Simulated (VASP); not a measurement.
AlCo: single point with PBEsol

Crystal: AlCo.

```
Co Al
1.0
     2.82241    0.00000    0.00000
     0.00000    2.82241    0.00000
     0.00000    0.00000    2.82241
Co Al
1 1
Cartesian
  0.0000 0.0000 0.0000
  1.4112 1.4112 1.4112
```

```yaml
Program: VASP 6.6.1
Task: single point
Functional: PBEsol
Potentials_or_basis: VASP PAW PBE potentials, release 64 (Co, Al)
Cutoff: 600 eV
k_mesh: 14 × 14 × 14
Occupations: gaussian, width 0.1 eV
Spin: no spin polarisation
Dipole_correction: no
Further_INCAR_settings: ALGO = Normal; EDIFF = 1e-06; NBANDS = 13
```

- Pressure: 0.1 GPa
- Band gap on the k mesh: zero (bands 6 and 7 overlap by 2.63 eV)

Levels at points of the mesh, in eV from the Fermi level:
| k point | band 3 | band 4 | band 5 | band 6 | band 7 | band 8 | band 9 | band 10 |
| --- | --- | --- | --- | --- | --- | --- | --- | --- |
| (0.00, 0.00, 0.00) | -3.12 | -0.86 | -0.86 | -0.86 | 6.10 | 6.10 | 6.10 | 8.87 |
| (0.50, 0.00, 0.00) | -2.51 | -1.77 | -1.77 | -0.74 | 0.17 | 8.45 | 10.74 | 10.74 |
| (0.50, 0.50, 0.00) | -2.74 | -2.74 | -1.56 | -1.56 | -0.27 | 2.48 | 3.67 | 13.09 |
| (0.50, 0.50, 0.50) | -4.07 | -0.23 | -0.23 | 2.36 | 2.36 | 2.36 | 4.41 | 5.52 |

Run time: 20 s on 1 thread of Intel Xeon 8481C, with other jobs on the host, peak memory 0.18 GiB.

Caveat: the PAW data sets were made with another functional, which shifts forces and pressure a little; the run has no spin polarisation. Spin polarisation is off, so any magnetic state and its effect on volume and gap are missing.
